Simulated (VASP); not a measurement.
# InSb (R3m) in VASP: relaxation of the atoms with LDA

Aim: the relaxation of the atoms of InSb with LDA.

Program: VASP 6.6.1. These are calculated values, not measurements. Logs are shortened: lines on timing, memory, paths and dates and some standing lists are left out, and cuts for length are marked.

## 1. The cell of the first run

It takes space group R3m (No. 160, trigonal). Conventional cell: a = 4.572 Å, b = 4.572 Å, c = 11.060 Å, α = 90.00°, β = 90.00°, γ = 120.00°. Within 3.6 Å of In (site symmetry 3m) lie 4 Sb at 2.77 to 2.80 Å. Sb (site symmetry 3m) has 4 In at 2.77 to 2.80 Å within 3.6 Å.

## 2. Relaxation of the atoms, LDA (strained cell)

The input, INCAR:

```
SYSTEM = InSb
PREC = Accurate
ENCUT = 450
EDIFF = 1E-7
ISMEAR = 0
SIGMA = 0.1
LREAL = .False.
LASPH = .True.
NELM = 120
ALGO = Normal
ISIF = 2
LWAVE = .False.
LCHARG = .False.
IBRION = 2
NSW = 60
EDIFFG = -0.002
GGA_COMPAT = .False.
NELMIN = 4
```

The input, KPOINTS:

```
Automatic mesh
0
Gamma
  9 9 9
  0 0 0
```

The input, POSCAR:

```
InSb
1.0
   -0.0268761429      3.2063238427      3.2063238427
    3.2063238427     -0.0268761429      3.2063238427
    3.2063238427      3.2063238427     -0.0268761429
In Sb
1 1
Direct
    0.0000000000      0.0000000000      0.0000000000
    0.2500000000      0.2500000000      0.2500000000
```

Potentials or basis: VASP PAW LDA potentials, release 64 (In_d, Sb).

Started as:

```bash
$ cat potpaw_LDA.64/In_d/POTCAR potpaw_LDA.64/Sb/POTCAR > POTCAR
$ mpirun -np 1 vasp_std > vasp.out
```

OUTCAR:

```text
SYSTEM = InSb
   PREC = Accurate
   ENCUT = 450
   EDIFF = 1E-7
   ISMEAR = 0
   LREAL = .False.
   LASPH = .True.
   NELM = 120
   ISIF = 2
   IBRION = 2
   NSW = 60
   EDIFFG = -0.002
   NELMIN = 4

 ion  position               nearest neighbor table
   1  0.000  0.000  0.000-   2 2.77   2 2.80   2 2.80   2 2.80
   2  0.250  0.250  0.250-   1 2.77   1 2.80   1 2.80   1 2.80

  LATTYP: Found a trigonal (rhomboedric) cell.
 ALAT       =     4.5345063122
 COS(alpha) =     0.4916005000

  Lattice vectors:

 A1 = (  -0.0268761429,   3.2063238427,   3.2063238427)
 A2 = (   3.2063238427,  -0.0268761429,   3.2063238427)
 A3 = (   3.2063238427,   3.2063238427,  -0.0268761429)

Analysis of symmetry for initial positions (statically):
=====================================================================
 Subroutine PRICEL returns:
 Original cell was already a primitive cell.

 Routine SETGRP: Setting up the symmetry group for a
 trigonal (rhombohedral) supercell.

 Subroutine GETGRP returns: Found  6 space group operations
 (whereof  6 operations were pure point group operations)
 out of a pool of 12 trial point group operations.

The static configuration has the point symmetry C_3v.

Analysis of symmetry for dynamics (positions and initial velocities):
=====================================================================
 Subroutine PRICEL returns:
 Original cell was already a primitive cell.

 Routine SETGRP: Setting up the symmetry group for a
 trigonal (rhombohedral) supercell.

 Subroutine GETGRP returns: Found  6 space group operations
 (whereof  6 operations were pure point group operations)
 out of a pool of 12 trial point group operations.

The dynamic configuration has the point symmetry C_3v.

 Subroutine INISYM returns: Found  6 space group operations
 (whereof  6 operations are pure point group operations),
 and found     1 'primitive' translations

----------------------------------------------------------------------------------------

                                     Primitive cell

  volume of cell :      66.7542

  direct lattice vectors                    reciprocal lattice vectors
    -0.026876143  3.206323843  3.206323843    -0.153994688  0.155296418  0.155296418
     3.206323843 -0.026876143  3.206323843     0.155296418 -0.153994688  0.155296418
     3.206323843  3.206323843 -0.026876143     0.155296418  0.155296418 -0.153994688

  length of vectors
     4.534506312  4.534506312  4.534506312     0.268231838  0.268231838  0.268231838

  position of ions in fractional coordinates (direct lattice)
     0.000000000  0.000000000  0.000000000
     0.250000000  0.250000000  0.250000000

  ion indices of the primitive-cell ions
   primitive index   ion index
                 1           1
                 2           2

----------------------------------------------------------------------------------------

 KPOINTS: Automatic mesh

Automatic generation of k-mesh.
 Grid dimensions read from file:
 generate k-points for:    9    9    9

 Generating k-lattice:

  Cartesian coordinates                     Fractional coordinates (reciprocal lattice)
    -0.017110521  0.017255158  0.017255158     0.111111111  0.000000000  0.000000000
     0.017255158 -0.017110521  0.017255158     0.000000000  0.111111111  0.000000000
     0.017255158  0.017255158 -0.017110521     0.000000000  0.000000000  0.111111111

  Length of vectors
     0.029803538  0.029803538  0.029803538

  Shift w.r.t. Gamma in fractional coordinates (k-lattice)
     0.000000000  0.000000000  0.000000000

 Subroutine IBZKPT returns following result:
 ===========================================

 Found     85 irreducible k-points:

 Following reciprocal coordinates:
            Coordinates               Weight
  0.000000  0.000000  0.000000      1.000000
  0.111111  0.000000 -0.000000      6.000000
  0.222222  0.000000  0.000000      6.000000
  0.333333  0.000000  0.000000      6.000000
  0.444444  0.000000  0.000000      6.000000
  0.111111  0.111111  0.000000      6.000000
[... 16 lines left out ...]
 -0.333333  0.333333  0.000000      6.000000
  0.444444  0.444444  0.000000      6.000000
 [... further k-points ...]
   k-points           NKPTS =     85   k-points in BZ     NKDIM =     85   number of bands    NBANDS=     13
   number of dos      NEDOS =    301   number of ions     NIONS =      2
   total plane-waves  NPLWV =  32768
   dimension x,y,z NGX =    32 NGY =   32 NGZ =   32
   dimension x,y,z NGXF=    64 NGYF=   64 NGZF=   64
   ions per type =               1   1
   NGX,Y,Z   is equivalent  to a cutoff of  11.73, 11.73, 11.73 a.u.
   NGXF,Y,Z  is equivalent  to a cutoff of  23.46, 23.46, 23.46 a.u.
 SYSTEM =  InSb
   PREC   = accura    normal or accurate (medium, high low for compatibility)
   ISTART =      0    job   : 0-new  1-cont  2-samecut
   ICHARG =      2    charge: 1-file 2-atom 10-const
   ISPIN  =      1    spin polarized calculation?
   LNONCOLLINEAR =      F non collinear calculations
   LSORBIT =      F    spin-orbit coupling
   LASPH  =      T    aspherical Exc in radial PAW
   ENCUT  =  450.0 eV  33.07 Ry    5.75 a.u.   7.84  7.84  7.84*2*pi/ulx,y,z
   NELM   =    120;   NELMIN=  4; NELMDL= -5     # of ELM steps
   EDIFF  = 0.1E-06   stopping-criterion for ELM
   LREAL  =      F    real-space projection
   EDIFFG = -.2E-02   stopping-criterion for IOM
   NSW    =     60    number of steps for IOM
   IBRION =      2    ionic relax: 0-MD 1-quasi-New 2-CG
   NFREE  =      1    steps in history (QN), initial steepest desc. (CG)
   ISIF   =      2    stress and relaxation
   ISYM   =      2    0-nonsym 1-usesym 2-fastsym
   POTIM  = 0.5000    time-step for ionic-motion
   TEBEG  =    0.0;   TEEND  =   0.0 temperature during run
   PSTRESS=    0.0 pullay stress
   NELECT =      18.0000    total number of electrons
   NUPDOWN=      -1.0000    fix difference up-down
   EMIN   =  10.00;   EMAX   =-10.00  energy-range for DOS
   EFERMI =   0.00;   METHOD = LEGACY
   ISMEAR =     0;   SIGMA  =   0.10  broadening in eV -4-tet -1-fermi 0-gaus
   EFERMI_NEDOS =   21; number of points for ismear=-14 and -15
   IALGO  =     38    algorithm
   IMIX   =      4    mixing-type and parameters
     AMIX     =   0.40;   BMIX     =  1.00
     AMIX_MAG =   1.60;   BMIX_MAG =  1.00
  volume/ion in A,a.u.               =      33.38       225.24
  Fermi-wavevector in a.u.,A,eV,Ry     =   1.057644  1.998657 15.219623  1.118611
  Thomas-Fermi vector in A             =   2.192924
   LORBIT       =      0    0 simple, 1 ext, 2 COOP (PROOUT), +10 PAW based schemes
   GGA     = CA    functional components
   LHFCALC =     F    Hartree Fock is set to
   AEXX    =    0.0000 exact exchange contribution
   IVDW    =     0    specifies the selected vdW correction
   LEPSILON=     F    determine dielectric tensor
   LRPA    =     F    only Hartree local field effects (RPA)
 conjugate gradient relaxation of ions
 non-spin polarized calculation
 Gauss-broadening in eV      SIGMA  =   0.10
  energy-cutoff  :      450.00
  volume of cell :       66.75
 maximum number of plane-waves:      1458
   NGX = 15   NGY = 15   NGZ = 15

--------------------------------------- Ionic step        1  -------------------------------------------

 number of electron      18.0000000 magnetization

 Free energy of the ion-electron system (eV)
  ---------------------------------------------------
  ext. energy  EPLUGINS =         0.00000000
  ---------------------------------------------------
  free energy    TOTEN  =        -8.21183840 eV

  energy without entropy =       -8.21161551  energy(sigma->0) =       -8.21172696

------------------------ aborting loop because EDIFF is reached ----------------------------------------

  FORCE on cell =-STRESS in cart. coord.  units (eV):
  Direction    XX          YY          ZZ          XY          YZ          ZX
  --------------------------------------------------------------------------------------
  -------------------------------------------------------------------------------------
  Total        0.1502203      0.1502203      0.1502203      0.1803646      0.1803646      0.1803646
  in kB        3.6054612      3.6054612      3.6054612      4.3289582      4.3289582      4.3289582
  external PRESSURE =       3.6054612 kB  Pullay stress =       0.0000000 kB

 VOLUME and BASIS-vectors are now :
 -----------------------------------------------------------------------------
  energy-cutoff  :      450.00
  volume of cell :       66.75
      direct lattice vectors                 reciprocal lattice vectors
    -0.026876143  3.206323843  3.206323843    -0.153994688  0.155296418  0.155296418
     3.206323843 -0.026876143  3.206323843     0.155296418 -0.153994688  0.155296418
     3.206323843  3.206323843 -0.026876143     0.155296418  0.155296418 -0.153994688
[... 73 lines left out ...]
 POSITION                                       TOTAL-FORCE (eV/Angst)
 -----------------------------------------------------------------------------------
      6.38086      6.38086      6.38086         0.001380      0.001380      0.001380
      1.60136      1.60136      1.60136        -0.001380     -0.001380     -0.001380
 -----------------------------------------------------------------------------------
    total drift:                                0.000791      0.000791      0.000791

  FREE ENERGIE OF THE ION-ELECTRON SYSTEM (eV)
  ---------------------------------------------------
  free  energy   TOTEN  =        -8.2128384302 eV

  energy  without entropy=       -8.2126387434  energy(sigma->0) =       -8.21273859

--------------------------------------- Ionic step        4  -------------------------------------------

 number of electron      18.0000001 magnetization

 Free energy of the ion-electron system (eV)
  ---------------------------------------------------
  ext. energy  EPLUGINS =         0.00000000
  ---------------------------------------------------
  free energy    TOTEN  =        -8.21283888 eV

  energy without entropy =       -8.21263860  energy(sigma->0) =       -8.21273874

 E-fermi :   5.1292     XC(G=0):  -9.0694

 val. band max:        5.0581474679   @ k =   0.0000   0.0000   0.0000
 cond. band min:       5.1515496442   @ k =   0.0000   0.0000   0.0000
 fundamental gap:      0.0934021762
 Fermi energy:         5.1291863845

 k-point     1 :       0.0000    0.0000    0.0000
  band No.  band energies     occupation
      1      -9.5121      2.00000
      2      -9.5120      2.00000
      3      -9.5120      2.00000
      4      -9.4195      2.00000
      5      -9.4195      2.00000
      6      -5.8025      2.00000
      7       4.8217      1.99999
      8       5.0581      1.68493
      9       5.0581      1.68493
     10       5.1515      0.75180
     11       7.9647      0.00000
     12       7.9647      0.00000
     13       8.0620      0.00000

 k-point     2 :       0.1111    0.0000   -0.0000
  band No.  band energies     occupation
      1      -9.5183      2.00000
      2      -9.5093      2.00000
      3      -9.5092      2.00000
      4      -9.4198      2.00000
      5      -9.4197      2.00000
      6      -5.6876      2.00000
      7       3.3594      2.00000
      8       4.8845      1.99946
      9       4.9613      1.98238
     10       5.9417      0.00000
     11       8.2071      0.00000
[... 339 lines left out ...]
 k-point    24 :       0.4444    0.4444    0.0000
  band No.  band energies     occupation
      1      -9.5989      2.00000
      2      -9.4660      2.00000
      3      -9.4648      2.00000
      4      -9.4406      2.00000
      5      -9.4103      2.00000
      6      -3.8753      2.00000
      7      -0.7938      2.00000
      8       2.7542      2.00000
      9       2.8359      2.00000
     10       6.1986      0.00000
     11       6.5287      0.00000
     12      12.8972      0.00000
     13      12.9423      0.00000

 [... further k-points ...]
[... 5 lines left out ...]
  --------------------------------------------------------------------------------------
  -------------------------------------------------------------------------------------
  Total        0.1471044      0.1471044      0.1471044      0.0990034      0.0990034      0.0990034
  in kB        3.5306743      3.5306743      3.5306743      2.3761948      2.3761948      2.3761948
  external PRESSURE =       3.5306743 kB  Pullay stress =       0.0000000 kB

 VOLUME and BASIS-vectors are now :
 -----------------------------------------------------------------------------
  energy-cutoff  :      450.00
  volume of cell :       66.75
      direct lattice vectors                 reciprocal lattice vectors
    -0.026876143  3.206323843  3.206323843    -0.153994688  0.155296418  0.155296418
     3.206323843 -0.026876143  3.206323843     0.155296418 -0.153994688  0.155296418
     3.206323843  3.206323843 -0.026876143     0.155296418  0.155296418 -0.153994688

 POSITION                                       TOTAL-FORCE (eV/Angst)
 -----------------------------------------------------------------------------------
      6.38095      6.38095      6.38095        -0.000327     -0.000327     -0.000327
      1.60126      1.60126      1.60126         0.000327      0.000327      0.000327
 -----------------------------------------------------------------------------------
    total drift:                                0.000170      0.000170      0.000170

  FREE ENERGIE OF THE ION-ELECTRON SYSTEM (eV)
  ---------------------------------------------------
  free  energy   TOTEN  =        -8.2128388822 eV

  energy  without entropy=       -8.2126385951  energy(sigma->0) =       -8.21273874

 reached required accuracy - stopping structural energy minimisation
```

Run time: 71 s. Hardware: 1 thread of AMD EPYC 7R13 (Zen 3), shared host; peak memory 0.17 GiB.

Results:

- Free energy: -8.2128 eV
- Energy gained by relaxing: 0.5 meV/atom
- Ionic steps: 4
- Pressure after relaxing: 0.4 GPa
- Band gap on the k mesh: 0.09 eV

The path:
```tsv
step	energy change (eV)	largest force (eV/Å)	pressure (GPa)
1	0.0000	0.1215	0.36
2	-0.0009	0.0358	0.35
3	-0.0010	0.0024	0.35
4	-0.0010	0.0006	0.35
```

Final structure:
```xyz
2
Lattice="-0.0269 3.2063 3.2063 3.2063 -0.0269 3.2063 3.2063 3.2063 -0.0269" Properties=species:S:1:pos:R:3 pbc="T T T"
In    6.3810    6.3810    6.3810
Sb    1.6013    1.6013    1.6013
```

Levels at points of the mesh, in eV from the valence-band top:
| k point | band 6 | band 7 | band 8 | band 9 | band 10 | band 11 | band 12 | band 13 |
| --- | --- | --- | --- | --- | --- | --- | --- | --- |
| (0.00, 0.00, 0.00) | -10.86 | -0.24 | 0.00 | 0.00 | 0.09 | 2.91 | 2.91 | 3.00 |

Caveat: the cell differs from its parent crystal (strained cell); semilocal functionals underestimate gaps, and a narrow one can read as zero; spin-orbit coupling is left out, which moves the levels of the heavy elements. A k mesh can miss the band edges.
